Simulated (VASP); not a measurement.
A run of VASP 6.6.1:

The input INCAR:

```
SYSTEM = Bi2Te3
ALGO     = Normal         ! electronic algorithm
EDIFF    = 1E-6           ! SCF threshold, eV
ENCUT    = 520            ! plane-wave cutoff, eV
GGA      = PE             ! functional
ISIF     = 2              ! what is computed and relaxed
ISMEAR   = -1             ! smearing method
LASPH    = .True.         ! aspherical terms in the spheres
LCHARG   = .True.         ! write CHGCAR
LELF     = .True.         ! ELF
LREAL    = .False.        ! projectors in reciprocal space
LVHAR    = .True.       
LWAVE    = .False.        ! write WAVECAR
NBANDS   = 32             ! bands
NELM     = 100            ! most SCF steps
PREC     = Accurate       ! precision mode
SIGMA    = 0.05           ! smearing width, eV
```

File KPOINTS:

```
k-points
0
Gamma
  7 7 7
  0 0 0
```

File POSCAR:

```
Bi2Te3
1.0
    2.1482323364      1.2402825177      9.9581458525
   -2.1482323364      1.2402825177      9.9581458525
    0.0000000000     -2.4805650355      9.9581458525
Bi Te
2 3
Direct
    0.6000000000      0.6000000000      0.6000000000
    0.4000000000      0.4000000000      0.4000000000
    0.7905000000      0.7905000000      0.7905000000
    0.2095000000      0.2095000000      0.2095000000
    0.0000000000      0.0000000000      0.0000000000
```

Potentials or basis: VASP PAW PBE potentials, release 64 (Bi_d, Te).

Run with:

```sh
$ cat potpaw_PBE.64/Bi_d/POTCAR potpaw_PBE.64/Te/POTCAR > POTCAR
$ mpirun -np 1 vasp_std > vasp.out
```

Hardware: 1 thread of Intel(R) Xeon(R) 6975P-C (Granite Rapids), on a shared host.

Q: Estimate the wall time of this run.

A: It took 10 min on 1 thread of Intel(R) Xeon(R) 6975P-C (Granite Rapids), on a shared host, peak memory 0.98 GiB. Counts: scf iterations 13, k points 44.
